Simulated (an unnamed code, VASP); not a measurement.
**One calculation of ZrHg, two programs**

```
Zr Hg
1.0
     3.15746    0.00000    0.00000
     0.00000    3.15746    0.00000
     0.00000    0.00000    4.18385
Zr Hg
1 1
Cartesian
  1.5787 1.5787 2.0919
  0.0000 0.0000 0.0000
```

Change from the starting cell: volume scaled by 1.01, crystal datasets.

Alike in both runs: task electric field gradients; functional PBEsol; k mesh 13 × 13 × 10; occupations fermi-dirac, width 0.03 eV; no spin polarisation.

```csv
,VASP,unnamed code
version,VASP 6.6.1,unnamed code
potentials or method,"VASP PAW PBE potentials, release 64 (Zr_sv, Hg), cutoff 520 eV","all-electron PAW with datasets made for the crystal, scalar-relativistic"
```

|  | VASP | unnamed code | unnamed code less VASP |
| --- | --- | --- | --- |
| pressure (GPa) | -1.4 | -1.7 | -0.34 |
| traceless stress, the component that is largest in VASP (GPa) | 0.81 | 0.86 | +0.043 |
| size of Vzz on the site where it differs most (V/Å²) | 255.6 | 241.7 | -13.94 |

VASP's potentials were made for PBE, not for PBEsol. The unnamed code ran all-electron here, and VASP with PAW potentials.

Spin-orbit coupling is off throughout.

Time and hardware:

- unnamed code: 42 s of wall time on 1 thread of an Intel Xeon Platinum 8259CL (Skylake/Cascade Lake), started by `dft run input.yaml --threads 1 --pin off --max-ram 3072MiB --backend cpu --events-out ev --progress --plain --runs-dir out`.

Each time is that of a single run on a host shared with other jobs, which can slow it. A run may also have computed things that aren't shown. The unnamed code was a development build.
